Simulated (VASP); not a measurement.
# Ge (C2/m) in VASP: a series of runs

Ge is run at these levels: PBEsol; tasks: single point.

All numbers are computed with VASP 6.6.1; they aren't measurements. Logs are shortened: lines on timing, memory, paths and dates and some standing lists are left out, and cuts for length are marked.

## 1. The cell of the first run

It takes space group C2/m (No. 12, monoclinic). Conventional cell: a = 5.189 Å, b = 2.976 Å, c = 4.728 Å, α = 90.00°, β = 90.00°, γ = 90.00°. Ge (site symmetry m) has 3 Ge at 2.09 to 2.73 Å within 2.8 Å.

## 2. Single point, PBEsol (atom 1 (Ge) moved by (+0.600, -0.600) A along y and z)

The input, INCAR:

```
SYSTEM = Ge
ALGO = Normal ; EDIFF = 1E-6
ENCUT = 520 ; GGA = PS
ISIF = 2 ; ISMEAR = 0
LASPH = .True. ; LCHARG = .False.
LREAL = .False. ; LWAVE = .False.
NBANDS = 21 ; NELM = 100
PREC = Accurate ; SIGMA = 0.15
```

The input, KPOINTS:

```
k-points
0
Gamma
  18 18 10
  0 0 0
```

The input, POSCAR:

```
Ge
1.0
    1.4880529250     -2.5946896100      0.0000000000
    1.4880529250      2.5946896100      0.0000000000
    0.0000000000      0.0000000000      4.7275957900
Ge
2
Direct
    0.5509326041      0.4490673959      0.1230855964
    0.3334466300      0.6665533700      0.7500000000
```

Potentials or basis: VASP PAW PBE potentials, release 64 (Ge_d).

Command:

```console
> cat potpaw_PBE.64/Ge_d/POTCAR > POTCAR
> mpirun -np 1 vasp_std > vasp.out
```

OUTCAR:

```text
SYSTEM = Ge
   EDIFF = 1E-6
   ENCUT = 520
   GGA = PS
   ISIF = 2
   ISMEAR = 0
   LASPH = .True.
   LREAL = .False.
   NELM = 100
   PREC = Accurate

 ion  position               nearest neighbor table
   1  0.551  0.449  0.123-   2 2.09   2 2.73   2 2.73
   2  0.333  0.667  0.750-   1 2.09   1 2.73   1 2.73

  LATTYP: Found a base centered orthorhombic cell.
 ALAT       =     2.9761058500
 B/A-ratio  =     1.7436809984
 C/A-ratio  =     1.5885173540

  Lattice vectors:

 A1 = (   1.4880529250,  -2.5946896100,   0.0000000000)
 A2 = (   1.4880529250,   2.5946896100,   0.0000000000)
 A3 = (   0.0000000000,   0.0000000000,   4.7275957900)

Analysis of symmetry for initial positions (statically):
=====================================================================
 Subroutine PRICEL returns:
 Original cell was already a primitive cell.

 Routine SETGRP: Setting up the symmetry group for a
 base centered orthorhombic supercell.

 Subroutine GETGRP returns: Found  4 space group operations
 (whereof  2 operations were pure point group operations)
 out of a pool of  8 trial point group operations.

The static configuration has the point symmetry C_1h.
 The point group associated with its full space group is C_2h.

Analysis of symmetry for dynamics (positions and initial velocities):
=====================================================================
 Subroutine PRICEL returns:
 Original cell was already a primitive cell.

 Routine SETGRP: Setting up the symmetry group for a
 base centered orthorhombic supercell.

 Subroutine GETGRP returns: Found  4 space group operations
 (whereof  2 operations were pure point group operations)
 out of a pool of  8 trial point group operations.

The dynamic configuration has the point symmetry C_1h.
 The point group associated with its full space group is C_2h.

 Subroutine INISYM returns: Found  4 space group operations
 (whereof  2 operations are pure point group operations),
 and found     1 'primitive' translations

----------------------------------------------------------------------------------------

                                     Primitive cell

  volume of cell :      36.5068

  direct lattice vectors                    reciprocal lattice vectors
     1.488052925 -2.594689610  0.000000000     0.336009554 -0.192701277  0.000000000
     1.488052925  2.594689610  0.000000000     0.336009554  0.192701277  0.000000000
     0.000000000  0.000000000  4.727595790     0.000000000  0.000000000  0.211524006
[... 81 lines left out ...]
   LASPH  =      T    aspherical Exc in radial PAW
   ENCUT  =  520.0 eV  38.22 Ry    6.18 a.u.   5.56  5.56  8.79*2*pi/ulx,y,z
   NELM   =    100;   NELMIN=  2; NELMDL= -5     # of ELM steps
   EDIFF  = 0.1E-05   stopping-criterion for ELM
   LREAL  =      F    real-space projection
   EDIFFG = 0.1E-04   stopping-criterion for IOM
   NSW    =      0    number of steps for IOM
   IBRION =     -1    ionic relax: 0-MD 1-quasi-New 2-CG
   NFREE  =      0    steps in history (QN), initial steepest desc. (CG)
   ISIF   =      2    stress and relaxation
   ISYM   =      2    0-nonsym 1-usesym 2-fastsym
   POTIM  = 0.5000    time-step for ionic-motion
   TEBEG  =    0.0;   TEEND  =   0.0 temperature during run
   PSTRESS=    0.0 pullay stress
   NELECT =      28.0000    total number of electrons
   NUPDOWN=      -1.0000    fix difference up-down
   EMIN   =  10.00;   EMAX   =-10.00  energy-range for DOS
   EFERMI =   0.00;   METHOD = LEGACY
   ISMEAR =     0;   SIGMA  =   0.15  broadening in eV -4-tet -1-fermi 0-gaus
   EFERMI_NEDOS =   21; number of points for ismear=-14 and -15
   IALGO  =     38    algorithm
   IMIX   =      4    mixing-type and parameters
     AMIX     =   0.40;   BMIX     =  1.00
     AMIX_MAG =   1.60;   BMIX_MAG =  1.00
  volume/ion in A,a.u.               =      18.25       123.18
  Fermi-wavevector in a.u.,A,eV,Ry     =   1.498544  2.831837 30.553703  2.245634
  Thomas-Fermi vector in A             =   2.610289
   LORBIT       =      0    0 simple, 1 ext, 2 COOP (PROOUT), +10 PAW based schemes
   GGA     = PS    functional components
   LHFCALC =     F    Hartree Fock is set to
   AEXX    =    0.0000 exact exchange contribution
   IVDW    =     0    specifies the selected vdW correction
   LEPSILON=     F    determine dielectric tensor
   LRPA    =     F    only Hartree local field effects (RPA)
 non-spin polarized calculation
 Gauss-broadening in eV      SIGMA  =   0.15
  energy-cutoff  :      520.00
  volume of cell :       36.51
 maximum number of plane-waves:      1014
   NGX = 11   NGY = 11   NGZ = 17

 number of electron      28.0000010 magnetization

 Free energy of the ion-electron system (eV)
  ---------------------------------------------------
  ext. energy  EPLUGINS =         0.00000000
  ---------------------------------------------------
  free energy    TOTEN  =        -7.95811214 eV

  energy without entropy =       -7.94686258  energy(sigma->0) =       -7.95248736

 E-fermi :   6.7427     XC(G=0): -11.4371

 val. band max:        6.7411121327   @ k =   0.3333  -0.2222   0.3000
 cond. band min:       6.7430314783   @ k =   0.4444   0.4444   0.3000
 fundamental gap:      0.0019193457
 Fermi energy:         6.7426643348

 k-point     1 :       0.0000    0.0000    0.0000
  band No.  band energies     occupation
      1     -18.3185      2.00000
      2     -18.0882      2.00000
      3     -18.0381      2.00000
      4     -17.9778      2.00000
      5     -17.9141      2.00000
      6     -17.9023      2.00000
[... 565 lines left out ...]
     20      19.4057      0.00000
     21      20.1066      0.00000

 [... further k-points ...]

------------------------ aborting loop because EDIFF is reached ----------------------------------------

  FORCE on cell =-STRESS in cart. coord.  units (eV):
  Direction    XX          YY          ZZ          XY          YZ          ZX
  --------------------------------------------------------------------------------------
  -------------------------------------------------------------------------------------
  Total        0.9571114      4.8643377      8.7120570      0.0000000     -5.5894378      0.0000000
  in kB       42.0048039    213.4814658    382.3465419      0.0000000   -245.3039759      0.0000000
  external PRESSURE =     212.6109372 kB  Pullay stress =       0.0000000 kB

 VOLUME and BASIS-vectors are now :
 -----------------------------------------------------------------------------
  energy-cutoff  :      520.00
  volume of cell :       36.51
      direct lattice vectors                 reciprocal lattice vectors
     1.488052925 -2.594689610  0.000000000     0.336009554 -0.192701277  0.000000000
     1.488052925  2.594689610  0.000000000     0.336009554  0.192701277  0.000000000
     0.000000000  0.000000000  4.727595790     0.000000000  0.000000000  0.211524006

 POSITION                                       TOTAL-FORCE (eV/Angst)
 -----------------------------------------------------------------------------------
      1.48805     -0.26431      0.58190         0.000000     -2.751928      5.829167
      1.48805      0.86431      3.54570         0.000000      2.751928     -5.829167
 -----------------------------------------------------------------------------------
    total drift:                               -0.000000     -0.000005     -0.000145

  FREE ENERGIE OF THE ION-ELECTRON SYSTEM (eV)
  ---------------------------------------------------
  free  energy   TOTEN  =        -7.9581121445 eV

  energy  without entropy=       -7.9468625773  energy(sigma->0) =       -7.95248736
```

stdout:

```text
POSCAR found type information on POSCAR Ge
 POSCAR found :  1 types and       2 ions
 scaLAPACK will be used
 -----------------------------------------------------------------------------
|                                                                             |
|                                                                             |
|     You enforced a specific xc type in the INCAR file but a different       |
|     I HOPE YOU KNOW WHAT YOU ARE DOING!                                     |
|                                                                             |
 -----------------------------------------------------------------------------

 LDA part: xc-table for (Slater+PW92), standard interpolation
 POSCAR, INCAR and KPOINTS ok, starting setup
 FFT: planning ... GRIDC
 FFT: planning ... GRID_SOFT
 FFT: planning ... GRID
 WAVECAR not read
 entering main loop
```

Run time: 7.6 min. Hardware: 1 thread of Intel Xeon Platinum 8375C at 2.90GHz (Ice Lake), shared host; peak memory 0.58 GiB.

What came out:

- Free energy: -7.9581 eV
- Pressure: 21.3 GPa
- Largest force: 6.446 eV/Å
- Band gap on the k mesh: zero (bands 14 and 15 overlap by 7.73 eV)

Forces on the atoms (eV/Å):
```
Ge   0.000 -2.752  5.829
Ge   0.000  2.752 -5.829
```

Caveat: the cell differs from its parent crystal (atom 1 (Ge) moved by (+0.600, -0.600) A along y and z); the stress differs along the axes, from 4 to 38 GPa; the PAW data sets were made with another functional, which shifts forces and pressure a little.

## 3. Single point, PBEsol (atom 1 (Ge) moved by (-0.600, -0.300) A along y and z)

The input, INCAR:

```
SYSTEM = Ge
PREC = Accurate
ENCUT = 520
EDIFF = 1E-7
ISMEAR = 0
SIGMA = 0.15
LREAL = .FALSE.
LASPH = .TRUE.
NELM = 60
ALGO = Normal
ISIF = 2
LWAVE = .FALSE.
LCHARG = .FALSE.
GGA = PS
NBANDS = 21
```

The input, KPOINTS:

```
Automatic mesh
0
G
  18 18 10
  0 0 0
```

Changes to POSCAR since step 2:

```diff
@@ -8,3 +8,3 @@
 Direct
-    0.5509326041      0.4490673959      0.1230855964
+    0.7821741359      0.2178258641      0.1865427982
     0.3334466300      0.6665533700      0.7500000000
```

Potentials or basis: VASP PAW PBE potentials, release 64 (Ge_d).

Command:

```console
> cat potpaw_PBE.64/Ge_d/POTCAR > POTCAR
> mpirun -np 1 vasp_std > vasp.out
```

Wall time 8.3 min (1 thread of Intel Xeon Platinum 8375C at 2.90GHz (Ice Lake), shared host); peak memory 0.58 GiB.

Results (log left out):

- Free energy: -9.1443 eV
- Pressure: 4.6 GPa
- Largest force: 1.223 eV/Å
- Band gap on the k mesh: zero (bands 14 and 15 overlap by 8.91 eV)

Forces in eV/Å, atoms in the order of the input:
```
Ge   0.000  0.094  1.219
Ge   0.000 -0.094 -1.219
```

Stress tensor (GPa, compression positive):
```
 6.09  0.00  0.00
 0.00 -0.20  1.25
 0.00  1.25  7.97
```

Levels at points of the mesh, in eV from the Fermi level:
| k point | band 12 | band 13 | band 14 | band 15 | band 16 | band 17 |
| --- | --- | --- | --- | --- | --- | --- |
| (0.00, 0.00, 0.00) | -7.43 | -5.44 | 5.52 | 6.95 | 8.05 | 10.42 |
| (0.50, 0.00, 0.00) | -8.00 | -1.97 | -1.70 | 0.11 | 0.67 | 2.80 |
| (0.50, 0.50, 0.00) | -6.35 | -3.00 | -1.84 | -0.91 | 2.12 | 3.45 |
| (0.00, 0.00, 0.50) | -10.73 | 1.01 | 2.98 | 6.34 | 7.41 | 8.02 |
| (0.50, 0.00, 0.50) | -7.27 | -5.01 | -4.69 | 3.15 | 3.77 | 5.81 |
| (0.50, 0.50, 0.50) | -6.50 | -5.30 | -3.55 | 2.99 | 4.09 | 5.16 |

Caveat: the cell differs from its parent crystal (atom 1 (Ge) moved by (-0.600, -0.300) A along y and z); the stress differs along the axes, from -0 to 8 GPa; the PAW data sets were made with another functional, which shifts forces and pressure a little.
